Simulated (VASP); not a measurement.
# MgO2 (I4/mcm) in VASP: relaxation of cell and atoms with PBE

Aim: the relaxation of cell and atoms of MgO2 with PBE.

Program: VASP 6.6.1. These are calculated values, not measurements. Logs are shortened: lines on timing, memory, paths and dates and some standing lists are left out, and cuts for length are marked.

## (1) The cell of the first run

It takes space group I4/mcm (No. 140, tetragonal). The conventional cell has a = 3.941 Å, b = 3.941 Å, c = 4.625 Å, α = 90.00°, β = 90.00°, γ = 90.00°. Within 2.6 Å of Mg (site symmetry 422) lie 8 O at 1.94 Å and 2 Mg at 2.31 Å. Within 2.0 Å of O (site symmetry m2m) lie 1 O at 1.39 Å and 4 Mg at 1.94 Å.

## (2) Relaxation of cell and atoms, PBE, target pressure 130 GPa, at which the enthalpy is minimised

INCAR reads:

```
SYSTEM = MgO2
PREC = Accurate ; ENCUT = 600
EDIFF = 1E-7 ; ISMEAR = 0
SIGMA = 0.02 ; LREAL = .FALSE.
LASPH = .TRUE. ; NELM = 120
ALGO = Normal ; ISIF = 3
LWAVE = .FALSE. ; LCHARG = .FALSE.
GGA = PE ; IBRION = 2
NSW = 100 ; EDIFFG = -0.002
PSTRESS = 1300.0 ; GGA_COMPAT = .FALSE.
NELMIN = 4
```

KPOINTS reads:

```
regular mesh
0
G
  8 8 8
  0 0 0
```

POSCAR reads:

```
MgO2
1.0
   -1.9704618981      1.9704618981      2.3122761020
    1.9704618981     -1.9704618981      2.3122761020
    1.9704618981      1.9704618981     -2.3122761020
Mg O
2 4
Direct
    0.2500000000      0.2500000000      0.0000000000
    0.7500000000      0.7500000000      0.0000000000
    0.1244051272      0.6244051272      0.7488102543
    0.6244051272      0.8755948728      0.5000000000
    0.8755948728      0.3755948728      0.2511897457
    0.3755948728      0.1244051272      0.5000000000
```

Potentials or basis: VASP PAW PBE potentials, release 64 (Mg, O).

Launch:

```sh
> cat potpaw_PBE.64/Mg/POTCAR potpaw_PBE.64/O/POTCAR > POTCAR
> mpirun -np 1 vasp_std > vasp.out
```

OUTCAR:

```text
SYSTEM = MgO2
   PREC = Accurate
   ENCUT = 600
   EDIFF = 1E-7
   ISMEAR = 0
   LREAL = .FALSE.
   LASPH = .TRUE.
   NELM = 120
   ISIF = 3
   GGA = PE
   IBRION = 2
   NSW = 100
   EDIFFG = -0.002
   PSTRESS = 1300.0
   NELMIN = 4

 ion  position               nearest neighbor table
   1  0.250  0.250  0.000-   5 1.94   3 1.94   6 1.94   6 1.94   4 1.94   4 1.94   3 1.94   5 1.94
                             2 2.31   2 2.31   3 2.76   5 2.76   3 2.76   5 2.76   6 2.76   6 2.76
   2  0.750  0.750  0.000-   5 1.94   3 1.94   4 1.94   4 1.94   6 1.94   6 1.94   5 1.94   3 1.94
                             1 2.31   1 2.31   5 2.76   3 2.76   5 2.76   3 2.76   4 2.76   4 2.76
   3  0.124  0.624  0.749-   5 1.39   1 1.94   2 1.94   2 1.94   1 1.94   1 2.76   2 2.76   2 2.76
                             1 2.76
   4  0.624  0.876  0.500-   6 1.39   2 1.94   1 1.94   2 1.94   1 1.94   2 2.76   2 2.76   1 2.76
                             1 2.76
   5  0.876  0.376  0.251-   3 1.39   2 1.94   1 1.94   2 1.94   1 1.94   2 2.76   1 2.76   1 2.76
                             2 2.76
   6  0.376  0.124  0.500-   4 1.39   1 1.94   2 1.94   1 1.94   2 1.94   1 2.76   1 2.76   2 2.76
                             2 2.76

  LATTYP: Found a body centered tetragonal cell.
 ALAT       =     3.9409237962
 C/A-ratio  =     1.1734690756

  Lattice vectors:

 A1 = (  -1.9704618981,   1.9704618981,   2.3122761020)
 A2 = (   1.9704618981,  -1.9704618981,   2.3122761020)
 A3 = (   1.9704618981,   1.9704618981,  -2.3122761020)

Analysis of symmetry for initial positions (statically):
=====================================================================
 Subroutine PRICEL returns:
 Original cell was already a primitive cell.

 Routine SETGRP: Setting up the symmetry group for a
 body centered tetragonal supercell.

 Subroutine GETGRP returns: Found 16 space group operations
 (whereof  8 operations were pure point group operations)
 out of a pool of 16 trial point group operations.

The static configuration has the point symmetry C_4h.
 The point group associated with its full space group is D_4h.

Analysis of symmetry for dynamics (positions and initial velocities):
=====================================================================
 Subroutine PRICEL returns:
 Original cell was already a primitive cell.

 Routine SETGRP: Setting up the symmetry group for a
 body centered tetragonal supercell.

 Subroutine GETGRP returns: Found 16 space group operations
 (whereof  8 operations were pure point group operations)
 out of a pool of 16 trial point group operations.

The dynamic configuration has the point symmetry C_4h.
 The point group associated with its full space group is D_4h.

 Subroutine INISYM returns: Found 16 space group operations
 (whereof  8 operations are pure point group operations),
 and found     1 'primitive' translations

----------------------------------------------------------------------------------------

                                     Primitive cell

  volume of cell :      35.9117

  direct lattice vectors                    reciprocal lattice vectors
    -1.970461898  1.970461898  2.312276102     0.000000000  0.253747611  0.216237152
     1.970461898 -1.970461898  2.312276102     0.253747611  0.000000000  0.216237152
     1.970461898  1.970461898 -2.312276102     0.253747611  0.253747611  0.000000000

  length of vectors
     3.621057988  3.621057988  3.621057988     0.333386197  0.333386197  0.358853313

  position of ions in fractional coordinates (direct lattice)
     0.250000000  0.250000000  0.000000000
     0.750000000  0.750000000  0.000000000
     0.124405127  0.624405127  0.748810254
     0.624405127  0.875594873  0.500000000
     0.875594873  0.375594873  0.251189746
     0.375594873  0.124405127  0.500000000

  ion indices of the primitive-cell ions
   primitive index   ion index
                 1           1
                 2           2
                 3           3
                 4           4
                 5           5
                 6           6

----------------------------------------------------------------------------------------

 KPOINTS: regular mesh

Automatic generation of k-mesh.
 Grid dimensions read from file:
 generate k-points for:    8    8    8

 Generating k-lattice:

  Cartesian coordinates                     Fractional coordinates (reciprocal lattice)
     0.000000000  0.031718451  0.027029644     0.125000000  0.000000000  0.000000000
     0.031718451  0.000000000  0.027029644     0.000000000  0.125000000  0.000000000
     0.031718451  0.031718451  0.000000000     0.000000000  0.000000000  0.125000000

  Length of vectors
     0.041673275  0.041673275  0.044856664

  Shift w.r.t. Gamma in fractional coordinates (k-lattice)
     0.000000000  0.000000000  0.000000000

 Subroutine IBZKPT returns following result:
 ===========================================

 Found     59 irreducible k-points:

 Following reciprocal coordinates:
            Coordinates               Weight
  0.000000  0.000000  0.000000      1.000000
  0.125000  0.000000  0.000000      8.000000
  0.250000  0.000000  0.000000      8.000000
  0.375000  0.000000 -0.000000      8.000000
  0.500000  0.000000  0.000000      4.000000
  0.125000  0.125000  0.000000      8.000000
[... 16 lines left out ...]
  0.250000  0.125000  0.125000     16.000000
  0.375000  0.125000  0.125000      8.000000
 [... further k-points ...]
   k-points           NKPTS =     59   k-points in BZ     NKDIM =     59   number of bands    NBANDS=     18
   number of dos      NEDOS =    301   number of ions     NIONS =      6
   total plane-waves  NPLWV =  27000
   dimension x,y,z NGX =    30 NGY =   30 NGZ =   30
   dimension x,y,z NGXF=    60 NGYF=   60 NGZF=   60
   ions per type =               2   4
   NGX,Y,Z   is equivalent  to a cutoff of  13.77, 13.77, 13.77 a.u.
   NGXF,Y,Z  is equivalent  to a cutoff of  27.55, 27.55, 27.55 a.u.
 SYSTEM =  MgO2
   PREC   = accura    normal or accurate (medium, high low for compatibility)
   ISTART =      0    job   : 0-new  1-cont  2-samecut
   ICHARG =      2    charge: 1-file 2-atom 10-const
   ISPIN  =      1    spin polarized calculation?
   LNONCOLLINEAR =      F non collinear calculations
   LSORBIT =      F    spin-orbit coupling
   LASPH  =      T    aspherical Exc in radial PAW
   ENCUT  =  600.0 eV  44.10 Ry    6.64 a.u.   7.23  7.23  7.23*2*pi/ulx,y,z
   NELM   =    120;   NELMIN=  4; NELMDL= -5     # of ELM steps
   EDIFF  = 0.1E-06   stopping-criterion for ELM
   LREAL  =      F    real-space projection
   EDIFFG = -.2E-02   stopping-criterion for IOM
   NSW    =    100    number of steps for IOM
   IBRION =      2    ionic relax: 0-MD 1-quasi-New 2-CG
   NFREE  =      1    steps in history (QN), initial steepest desc. (CG)
   ISIF   =      3    stress and relaxation
   ISYM   =      2    0-nonsym 1-usesym 2-fastsym
   POTIM  = 0.5000    time-step for ionic-motion
   TEBEG  =    0.0;   TEEND  =   0.0 temperature during run
   PSTRESS= 1300.0 pullay stress
   NELECT =      28.0000    total number of electrons
   NUPDOWN=      -1.0000    fix difference up-down
   EMIN   =  10.00;   EMAX   =-10.00  energy-range for DOS
   EFERMI =   0.00;   METHOD = LEGACY
   ISMEAR =     0;   SIGMA  =   0.02  broadening in eV -4-tet -1-fermi 0-gaus
   EFERMI_NEDOS =   21; number of points for ismear=-14 and -15
   IALGO  =     38    algorithm
   IMIX   =      4    mixing-type and parameters
     AMIX     =   0.40;   BMIX     =  1.00
     AMIX_MAG =   1.60;   BMIX_MAG =  1.00
  volume/ion in A,a.u.               =       5.99        40.39
  Fermi-wavevector in a.u.,A,eV,Ry     =   1.506777  2.847395 30.890345  2.270376
  Thomas-Fermi vector in A             =   2.617450
   LORBIT       =      0    0 simple, 1 ext, 2 COOP (PROOUT), +10 PAW based schemes
   GGA     = PE    functional components
   LHFCALC =     F    Hartree Fock is set to
   AEXX    =    0.0000 exact exchange contribution
   IVDW    =     0    specifies the selected vdW correction
   LEPSILON=     F    determine dielectric tensor
   LRPA    =     F    only Hartree local field effects (RPA)
 conjugate gradient relaxation of ions
 non-spin polarized calculation
 Gauss-broadening in eV      SIGMA  =   0.02
  energy-cutoff  :      600.00
  volume of cell :       35.91
 maximum number of plane-waves:      1212
 NGX is ok and might be reduce to    30
   NGX = 15   NGY = 15   NGZ = 15

--------------------------------------- Ionic step        1  -------------------------------------------

 number of electron      27.9999991 magnetization

 Free energy of the ion-electron system (eV)
  ---------------------------------------------------
  ext. energy  EPLUGINS =         0.00000000
  ---------------------------------------------------
  free energy    TOTEN  =       -26.74243825 eV

  energy without entropy =      -26.74243825  energy(sigma->0) =      -26.74243825

------------------------ aborting loop because EDIFF is reached ----------------------------------------

  FORCE on cell =-STRESS in cart. coord.  units (eV):
  Direction    XX          YY          ZZ          XY          YZ          ZX
  --------------------------------------------------------------------------------------
  -------------------------------------------------------------------------------------
  Total       29.2821985     29.2821985     29.0713512      0.0000000      0.0000000      0.0000000
  in kB     1306.4069964   1306.4069964   1297.0001782      0.0000000      0.0000000      0.0000000
  external PRESSURE =       3.2713903 kB  Pullay stress =    1300.0000000 kB
[... 109 lines left out ...]
  energy  without entropy=      -26.7567585001  energy(sigma->0) =      -26.75675850

  enthalpy is  TOTEN    =         2.3947687196 eV   P V=       29.1515272197

[... ionic steps 4 to 7 ...]

--------------------------------------- Ionic step        8  -------------------------------------------

 number of electron      27.9999991 magnetization

------------------------ aborting loop because EDIFF is reached ----------------------------------------
[... 79 lines left out ...]
--------------------------------------- Ionic step       10  -------------------------------------------

 number of electron      27.9999991 magnetization

 Free energy of the ion-electron system (eV)
  ---------------------------------------------------
  ext. energy  EPLUGINS =         0.00000000
  ---------------------------------------------------
  free energy    TOTEN  =       -26.74842810 eV

  energy without entropy =      -26.74842810  energy(sigma->0) =      -26.74842810

 E-fermi :   9.4420     XC(G=0): -13.3850

 val. band max:        9.3544032007   @ k =   0.5000   0.5000   0.5000
 cond. band min:      13.2742301266   @ k =  -0.2500   0.2500   0.0000
 fundamental gap:      3.9198269259
 Fermi energy:         9.4420052249

 k-point     1 :       0.0000    0.0000    0.0000
  band No.  band energies     occupation
      1     -16.9359      2.00000
      2     -13.4101      2.00000
      3      -7.4345      2.00000
      4      -7.4345      2.00000
      5       0.1429      2.00000
      6       0.1851      2.00000
[... 481 lines left out ...]
      5      -0.5202      2.00000
      6      -0.5202      2.00000
[... 10 lines left out ...]
     17      21.1071      0.00000
     18      21.1071      0.00000

 [... further k-points ...]

------------------------ aborting loop because EDIFF is reached ----------------------------------------

  FORCE on cell =-STRESS in cart. coord.  units (eV):
  Direction    XX          YY          ZZ          XY          YZ          ZX
  --------------------------------------------------------------------------------------
  -------------------------------------------------------------------------------------
  Total       29.1444344     29.1444344     29.1428241      0.0000000     -0.0000000     -0.0000000
  in kB     1300.0570413   1300.0570413   1299.9852085      0.0000000     -0.0000000     -0.0000000
  external PRESSURE =       0.0330971 kB  Pullay stress =    1300.0000000 kB
[... 25 lines left out ...]
  energy  without entropy=      -26.7484281036  energy(sigma->0) =      -26.74842810

  enthalpy is  TOTEN    =         2.3947275463 eV   P V=       29.1431556499

 reached required accuracy - stopping structural energy minimisation
```

It took 4.3 min on 1 thread of Intel Xeon 8481C, shared host; peak memory 0.2 GiB.

What came out:

| Quantity | Value |
| --- | --- |
| Free energy | -26.7484 eV |
| Relaxed volume | 5.99 Å³/atom |
| Relaxed cell | a = 3.621 Å, b = 3.621 Å, c = 3.621 Å, α = 114.07°, β = 114.07°, γ = 100.61° |
| Space group after relaxing (to 0.1 Å) | I4/mcm (No. 140) |
| Energy change on relaxing (the run minimises the enthalpy) | -1.0 meV/atom |
| Ionic steps | 10 |
| Pressure after relaxing | 130.0 GPa |
| Band gap on the k mesh | 3.92 eV (least direct gap 4.95 eV) |

The path:
```tsv
step	energy change (eV)	largest force (eV/Å)	pressure (GPa)	volume (Å³)
1	0.0000	0.2355	130.33	35.91
2	-0.0412	0.6341	128.30	35.98
3	-0.0143	0.0040	129.78	35.93
4	-0.0141	0.0085	129.79	35.93
5	0.0143	0.0009	130.44	35.89
6	0.0010	0.0035	130.13	35.91
7	-0.0091	0.0075	129.94	35.92
8	-0.0054	0.0034	130.01	35.92
9	-0.0068	0.0052	130.00	35.92
10	-0.0060	0.0000	130.00	35.92
```

Final structure:
```
Mg O
1.0
    -1.97035    1.97035    2.31290
     1.97035   -1.97035    2.31290
     1.97035    1.97035   -2.31290
Mg O
2 4
Direct
  0.25000 0.25000 0.00000
  0.75000 0.75000 0.00000
  0.12496 0.62496 0.74991
  0.62496 0.87504 0.50000
  0.87504 0.37504 0.25009
  0.37504 0.12496 0.50000
```

Levels at points of the mesh, in eV from the valence-band top:
```csv
k point,band 12,band 13,band 14,band 15,band 16,band 17
"(0.00, 0.00, 0.00)",-4.11,-4.11,-0.58,5.40,5.40,8.94
"(0.50, 0.00, 0.00)",-2.99,-2.49,-2.49,4.01,4.01,11.63
"(0.50, 0.50, 0.00)",-3.02,-2.75,-1.69,4.64,5.08,11.07
"(0.50, 0.50, 0.50)",-1.73,-1.73,0.00,5.16,5.16,12.61
```

Caveat: the cell is relaxed towards a set pressure, so the run minimises the enthalpy, not the energy.
